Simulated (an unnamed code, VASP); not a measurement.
# AsP: VASP beside the unnamed code

```
P As
1.0
     3.42372    0.00000    0.00000
    -1.71186    2.96503    0.00000
     0.00000    0.00000   28.00000
P As
1 1
Direct
  0.33333 0.66667 0.52364
  0.66667 0.33333 0.47636
```

Alike in both runs: functional PBE; dispersion D3(BJ); k mesh 9 × 9 × 1; occupations gaussian, width 0.1 eV; no spin polarisation.

The unnamed code relaxed the structure, and its values are those at the end. VASP's run is a single point on that final structure, the one shown.

|  | VASP | unnamed code |
| --- | --- | --- |
| version | VASP 6.6.1 | unnamed code |
| potentials or method | VASP PAW PBE potentials, release 64 (P, As), cutoff 400 eV | scalar-relativistic, plane waves, PAW |
| valence electrons in the cell | 10 | 20 |

```csv
,VASP,unnamed code,unnamed code less VASP
gap on the k mesh at the Fermi level (eV),1.77,1.77,-0.004
least direct gap on the mesh (eV),2.35,2.35,-0.003
rms of the force components (eV/Å),0.018,0.000,-0.0178
```

VASP's potentials hold 10 valence electrons a cell and the unnamed code's 20, so a difference there can come from the potentials and not from the codes.

Time and hardware:

|  | VASP | unnamed code |
| --- | --- | --- |
| wall time | not given | 46 s |
| run on | 1 core | 1 thread |
| processor | Intel Xeon 8259CL | Arm Neoverse V1 |
| launch command | `mpirun -np 1 vasp_std > vasp.out` | `dft run input.yaml --threads 1 --pin off --max-ram 3072MiB --backend cpu --events-out ev --progress --plain --runs-dir out` |

Each time is that of a single run on a shared host, so it is rough. The unnamed code's time covers its whole relaxation, of 8 steps. The unnamed code was a development build. These times show the scale of the cost.
